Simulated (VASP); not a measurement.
# Cr (Cmcm) in VASP: single point with r2SCAN

Aim: the single point of Cr with r2SCAN.

All numbers are computed with VASP 6.6.1; they aren't measurements. Logs are shortened: lines on timing, memory, paths and dates and some standing lists are left out, and cuts for length are marked.

**1. The cell of the first run**

The structure is orthorhombic, space group Cmcm (No. 63). The conventional cell has a = 2.297 Å, b = 4.927 Å, c = 4.097 Å, α = 90.00°, β = 90.00°, γ = 90.00°. Within 3.0 Å of Cr (site symmetry m2m) lie 12 Cr at 2.30 to 2.72 Å.

**2. Single point, r2SCAN**

Input file POSCAR:

```
Cr
1.0
    1.1484591785     -2.4633230932      0.0000000000
    1.1484591785      2.4633230932      0.0000000000
    0.0000000000      0.0000000000      4.0972248070
Cr
2
Direct
    0.1305047578      0.8694952422      0.7500000000
    0.8694952422      0.1305047578      0.2500000000
```

Input file INCAR.step1:

```
ALGO = Normal
EDIFF = 1E-5
ENCUT = 660
GGA = PE
GGA_COMPAT = F
ISMEAR = 0
LASPH = T
LCHARG = F
LREAL = F
LWAVE = T
NBANDS = 21
NELM = 120
PREC = Accurate
SIGMA = 0.1
```

Input file INCAR.step2:

```
ALGO = Normal
EDIFF = 1E-6
ENCUT = 660
GGA_COMPAT = F
ISIF = 2
ISMEAR = 0
ISTART = 1
LASPH = T
LCHARG = T
LELF = T
LMIXTAU = T
LREAL = F
LVHAR = T
LWAVE = F
METAGGA = R2SCAN
NBANDS = 21
NELM = 120
PREC = Accurate
SIGMA = 0.1
```

Input file KPOINTS:

```
k-points
0
Gamma
  20 20 10
```

Potentials or basis: VASP PAW PBE potentials, release 64 (Cr_sv).

Started as:

```bash
$ cat potpaw_PBE.64/Cr_sv/POTCAR > POTCAR
$ cp INCAR.step1 INCAR
$ mpirun -np 1 vasp_std > vasp.out
$ cp INCAR.step2 INCAR
$ mpirun -np 1 vasp_std > vasp.out
```

OUTCAR:

```text
EDIFF = 1E-6
   ENCUT = 660
   ISIF = 2
   ISMEAR = 0
   ISTART = 1
   LASPH = T
   LREAL = F
   METAGGA = R2SCAN
   NELM = 120
   PREC = Accurate

 ion  position               nearest neighbor table
   1  0.131  0.869  0.750-   2 2.42   2 2.42   2 2.63   2 2.63   2 2.63   2 2.63
   2  0.869  0.131  0.250-   1 2.42   1 2.42   1 2.63   1 2.63   1 2.63   1 2.63

  LATTYP: Found a base centered orthorhombic cell.
 ALAT       =     2.2969183570
 B/A-ratio  =     2.1448939060
 C/A-ratio  =     1.7837920945

  Lattice vectors:

 A1 = (   1.1484591785,  -2.4633230932,   0.0000000000)
 A2 = (   1.1484591785,   2.4633230932,   0.0000000000)
 A3 = (   0.0000000000,   0.0000000000,   4.0972248070)

Analysis of symmetry for initial positions (statically):
=====================================================================
 Subroutine PRICEL returns:
 Original cell was already a primitive cell.

 Routine SETGRP: Setting up the symmetry group for a
 base centered orthorhombic supercell.

 Subroutine GETGRP returns: Found  8 space group operations
 (whereof  4 operations were pure point group operations)
 out of a pool of  8 trial point group operations.

The static configuration has the point symmetry C_2h.
 The point group associated with its full space group is D_2h.

Analysis of symmetry for dynamics (positions and initial velocities):
=====================================================================
 Subroutine PRICEL returns:
 Original cell was already a primitive cell.

 Routine SETGRP: Setting up the symmetry group for a
 base centered orthorhombic supercell.

 Subroutine GETGRP returns: Found  8 space group operations
 (whereof  4 operations were pure point group operations)
 out of a pool of  8 trial point group operations.

The dynamic configuration has the point symmetry C_2h.
 The point group associated with its full space group is D_2h.

 Subroutine INISYM returns: Found  8 space group operations
 (whereof  4 operations are pure point group operations),
 and found     1 'primitive' translations

----------------------------------------------------------------------------------------

                                     Primitive cell

  volume of cell :      23.1823

  direct lattice vectors                    reciprocal lattice vectors
     1.148459179 -2.463323093  0.000000000     0.435365931 -0.202977840  0.000000000
     1.148459179  2.463323093  0.000000000     0.435365931  0.202977840  0.000000000
     0.000000000  0.000000000  4.097224807     0.000000000  0.000000000  0.244067643

  length of vectors
     2.717888730  2.717888730  4.097224807     0.480357677  0.480357677  0.244067643

  position of ions in fractional coordinates (direct lattice)
     0.130504758  0.869495242  0.750000000
     0.869495242  0.130504758  0.250000000

  ion indices of the primitive-cell ions
   primitive index   ion index
                 1           1
                 2           2

----------------------------------------------------------------------------------------

 KPOINTS: k-points

Automatic generation of k-mesh.
 Grid dimensions read from file:
 generate k-points for:   20   20   10

 Generating k-lattice:

  Cartesian coordinates                     Fractional coordinates (reciprocal lattice)
     0.021768297 -0.010148892  0.000000000     0.050000000  0.000000000  0.000000000
     0.021768297  0.010148892  0.000000000     0.000000000  0.050000000  0.000000000
     0.000000000  0.000000000  0.024406764     0.000000000  0.000000000  0.100000000

  Length of vectors
     0.024017884  0.024017884  0.024406764

  Shift w.r.t. Gamma in fractional coordinates (k-lattice)
     0.000000000  0.000000000  0.000000000

 Subroutine IBZKPT returns following result:
 ===========================================

 Found    666 irreducible k-points:

 Following reciprocal coordinates:
            Coordinates               Weight
  0.000000  0.000000  0.000000      1.000000
  0.050000 -0.000000  0.000000      4.000000
  0.100000  0.000000  0.000000      4.000000
  0.150000  0.000000  0.000000      4.000000
  0.200000  0.000000  0.000000      4.000000
  0.250000  0.000000  0.000000      4.000000
[... 16 lines left out ...]
 -0.400000  0.050000  0.000000      4.000000
 -0.350000  0.050000  0.000000      4.000000
 [... further k-points ...]
   k-points           NKPTS =    666   k-points in BZ     NKDIM =    666   number of bands    NBANDS=     21
   number of dos      NEDOS =    301   number of ions     NIONS =      2
   total plane-waves  NPLWV =  20736
   dimension x,y,z NGX =    24 NGY =   24 NGZ =   36
   dimension x,y,z NGXF=    48 NGYF=   48 NGZF=   72
   ions per type =               2
   NGX,Y,Z   is equivalent  to a cutoff of  14.68, 14.68, 14.61 a.u.
   NGXF,Y,Z  is equivalent  to a cutoff of  29.36, 29.36, 29.21 a.u.
 SYSTEM =  unknown system
   PREC   = accura    normal or accurate (medium, high low for compatibility)
   ISTART =      1    job   : 0-new  1-cont  2-samecut
   ICHARG =      0    charge: 1-file 2-atom 10-const
   ISPIN  =      1    spin polarized calculation?
   LNONCOLLINEAR =      F non collinear calculations
   LSORBIT =      F    spin-orbit coupling
   LASPH  =      T    aspherical Exc in radial PAW
   ENCUT  =  660.0 eV  48.51 Ry    6.96 a.u.   5.69  5.69  8.58*2*pi/ulx,y,z
   NELM   =    120;   NELMIN=  2; NELMDL=  0     # of ELM steps
   EDIFF  = 0.1E-05   stopping-criterion for ELM
   LREAL  =      F    real-space projection
   EDIFFG = 0.1E-04   stopping-criterion for IOM
   NSW    =      0    number of steps for IOM
   IBRION =     -1    ionic relax: 0-MD 1-quasi-New 2-CG
   NFREE  =      0    steps in history (QN), initial steepest desc. (CG)
   ISIF   =      2    stress and relaxation
   ISYM   =      2    0-nonsym 1-usesym 2-fastsym
   POTIM  = 0.5000    time-step for ionic-motion
   TEBEG  =    0.0;   TEEND  =   0.0 temperature during run
   PSTRESS=    0.0 pullay stress
   NELECT =      28.0000    total number of electrons
   NUPDOWN=      -1.0000    fix difference up-down
   EMIN   =  10.00;   EMAX   =-10.00  energy-range for DOS
   EFERMI =   0.00;   METHOD = LEGACY
   ISMEAR =     0;   SIGMA  =   0.10  broadening in eV -4-tet -1-fermi 0-gaus
   EFERMI_NEDOS =   21; number of points for ismear=-14 and -15
   IALGO  =     38    algorithm
   IMIX   =      4    mixing-type and parameters
     AMIX     =   0.40;   BMIX     =  1.00
     AMIX_MAG =   1.60;   BMIX_MAG =  1.00
  volume/ion in A,a.u.               =      11.59        78.22
  Fermi-wavevector in a.u.,A,eV,Ry     =   1.743446  3.294636 41.356341  3.039605
  Thomas-Fermi vector in A             =   2.815517
   LORBIT       =      0    0 simple, 1 ext, 2 COOP (PROOUT), +10 PAW based schemes
   METAGGA = R2SCAN    functional components
   LHFCALC =     F    Hartree Fock is set to
   AEXX    =    0.0000 exact exchange contribution
   IVDW    =     0    specifies the selected vdW correction
   LEPSILON=     F    determine dielectric tensor
   LRPA    =     F    only Hartree local field effects (RPA)
 non-spin polarized calculation
 Gauss-broadening in eV      SIGMA  =   0.10
  energy-cutoff  :      660.00
  volume of cell :       23.18
 maximum number of plane-waves:       911
   NGX = 11   NGY = 11   NGZ = 17

 number of electron      27.9999997 magnetization

 Free energy of the ion-electron system (eV)
  ---------------------------------------------------
  ext. energy  EPLUGINS =         0.00000000
  ---------------------------------------------------
  free energy    TOTEN  =       -29.01421288 eV

  energy without entropy =      -29.00120613  energy(sigma->0) =      -29.00770951

 E-fermi :  13.8454     XC(G=0): -14.8790

 val. band max:       13.8451228595   @ k =  -0.4000   0.1000   0.4000
 cond. band min:      13.8465959911   @ k =   0.3500   0.1000   0.4000
 fundamental gap:      0.0014731315
 Fermi energy:        13.8454140623

 k-point     1 :       0.0000    0.0000    0.0000
  band No.  band energies     occupation
      1     -60.8432      2.00000
      2     -60.6369      2.00000
      3     -31.2890      2.00000
      4     -30.7220      2.00000
      5     -30.4806      2.00000
      6     -30.3277      2.00000
[... 13 lines left out ...]
     20      16.3828      0.00000
     21      23.8189      0.00000

 k-point     2 :       0.0500   -0.0000    0.0000
  band No.  band energies     occupation
      1     -60.8368      2.00000
      2     -60.6324      2.00000
      3     -31.2802      2.00000
      4     -30.7228      2.00000
      5     -30.4838      2.00000
      6     -30.3279      2.00000
[... 13 lines left out ...]
     20      16.6375      0.00000
     21      23.8199      0.00000

 k-point     3 :       0.1000    0.0000    0.0000
  band No.  band energies     occupation
      1     -60.8182      2.00000
      2     -60.6192      2.00000
      3     -31.2553      2.00000
      4     -30.7260      2.00000
      5     -30.4960      2.00000
      6     -30.3505      2.00000
[... 13 lines left out ...]
     20      17.5269      0.00000
     21      23.8239      0.00000

 k-point     4 :       0.1500    0.0000    0.0000
  band No.  band energies     occupation
      1     -60.7891      2.00000
      2     -60.5988      2.00000
      3     -31.2156      2.00000
      4     -30.7326      2.00000
      5     -30.5450      2.00000
      6     -30.4645      2.00000
[... 13 lines left out ...]
     20      18.5886      0.00000
     21      23.8383      0.00000

 k-point     5 :       0.2000    0.0000    0.0000
  band No.  band energies     occupation
      1     -60.7520      2.00000
      2     -60.5732      2.00000
      3     -31.1644      2.00000
      4     -30.7602      2.00000
      5     -30.6772      2.00000
      6     -30.6285      2.00000
[... 13 lines left out ...]
     20      19.7173      0.00000
     21      23.8706      0.00000

 k-point     6 :       0.2500    0.0000    0.0000
  band No.  band energies     occupation
      1     -60.7102      2.00000
      2     -60.5451      2.00000
      3     -31.1055      2.00000
      4     -30.9121      2.00000
      5     -30.8084      2.00000
      6     -30.7232      2.00000
[... 13 lines left out ...]
     20      20.8837      0.00000
     21      23.9239      0.00000

 k-point     7 :       0.3000    0.0000    0.0000
  band No.  band energies     occupation
      1     -60.6676      2.00000
      2     -60.5174      2.00000
      3     -31.1019      2.00000
      4     -31.0438      2.00000
      5     -30.9858      2.00000
      6     -30.7317      2.00000
[... 13 lines left out ...]
     20      22.0668      0.00000
     21      23.9685      0.00000
[... 291 lines left out ...]
      1     -60.5682      2.00000
      2     -60.4582      2.00000
      3     -31.5250      2.00000
      4     -31.3753      2.00000
      5     -30.8900      2.00000
      6     -30.7414      2.00000
[... 13 lines left out ...]
     20      21.6982      0.00000
     21      25.6957      0.00000

 k-point    21 :       0.5000    0.0500    0.0000
  band No.  band energies     occupation
      1     -60.5718      2.00000
      2     -60.4629      2.00000
      3     -31.5006      2.00000
      4     -31.3476      2.00000
      5     -30.8904      2.00000
      6     -30.7500      2.00000
[... 13 lines left out ...]
     20      21.8920      0.00000
     21      25.5849      0.00000

 k-point    22 :      -0.4500    0.0500    0.0000
  band No.  band energies     occupation
      1     -60.5894      2.00000
      2     -60.4752      2.00000
      3     -31.4194      2.00000
      4     -31.2681      2.00000
      5     -30.9141      2.00000
      6     -30.7572      2.00000
[... 13 lines left out ...]
     20      22.8338      0.00000
     21      24.8153      0.00000

 k-point    23 :      -0.4000    0.0500    0.0000
  band No.  band energies     occupation
      1     -60.6190      2.00000
      2     -60.4941      2.00000
      3     -31.2885      2.00000
      4     -31.1435      2.00000
      5     -30.9572      2.00000
      6     -30.7618      2.00000
[... 13 lines left out ...]
     20      23.6965      0.00000
     21      23.7696      0.00000

 k-point    24 :      -0.3500    0.0500    0.0000
  band No.  band energies     occupation
      1     -60.6569      2.00000
      2     -60.5182      2.00000
      3     -31.1209      2.00000
      4     -31.0129      2.00000
      5     -30.9852      2.00000
      6     -30.7625      2.00000
[... 13 lines left out ...]
     20      22.6308      0.00000
     21      23.9631      0.00000

 [... further k-points ...]

------------------------ aborting loop because EDIFF is reached ----------------------------------------

  FORCE on cell =-STRESS in cart. coord.  units (eV):
  Direction    XX          YY          ZZ          XY          YZ          ZX
  --------------------------------------------------------------------------------------
  -------------------------------------------------------------------------------------
  Total       -0.3126356     -0.3226418     -0.3235616      0.0000000      0.0000000      0.0000000
  in kB      -21.6068894    -22.2984410    -22.3620079      0.0000000      0.0000000      0.0000000
  external PRESSURE =     -22.0891128 kB  Pullay stress =       0.0000000 kB

 VOLUME and BASIS-vectors are now :
 -----------------------------------------------------------------------------
  energy-cutoff  :      660.00
  volume of cell :       23.18
      direct lattice vectors                 reciprocal lattice vectors
     1.148459179 -2.463323093  0.000000000     0.435365931 -0.202977840  0.000000000
     1.148459179  2.463323093  0.000000000     0.435365931  0.202977840  0.000000000
     0.000000000  0.000000000  4.097224807     0.000000000  0.000000000  0.244067643

 POSITION                                       TOTAL-FORCE (eV/Angst)
 -----------------------------------------------------------------------------------
      1.14846      1.82037      3.07292         0.000000      0.001836     -0.000000
      1.14846     -1.82037      1.02431         0.000000     -0.001836      0.000000
 -----------------------------------------------------------------------------------
    total drift:                                0.000000     -0.000000      0.000000

  FREE ENERGIE OF THE ION-ELECTRON SYSTEM (eV)
  ---------------------------------------------------
  free  energy   TOTEN  =       -29.0142128832 eV

  energy  without entropy=      -29.0012061269  energy(sigma->0) =      -29.00770951
```

It took 11 min on 1 thread of Intel Xeon 6975P-C (Granite Rapids), shared host; peak memory 0.45 GiB.

Results:

```
Free energy            : -29.0142 eV
Pressure               : -2.2 GPa
Band gap on the k mesh : zero (bands 14 and 15 overlap by 0.74 eV)
```

Caveat: the PAW data sets were made with another functional, which shifts forces and pressure a little; the run has no spin polarisation. Spin polarisation is off, so any magnetic state and its effect on volume and gap are missing.
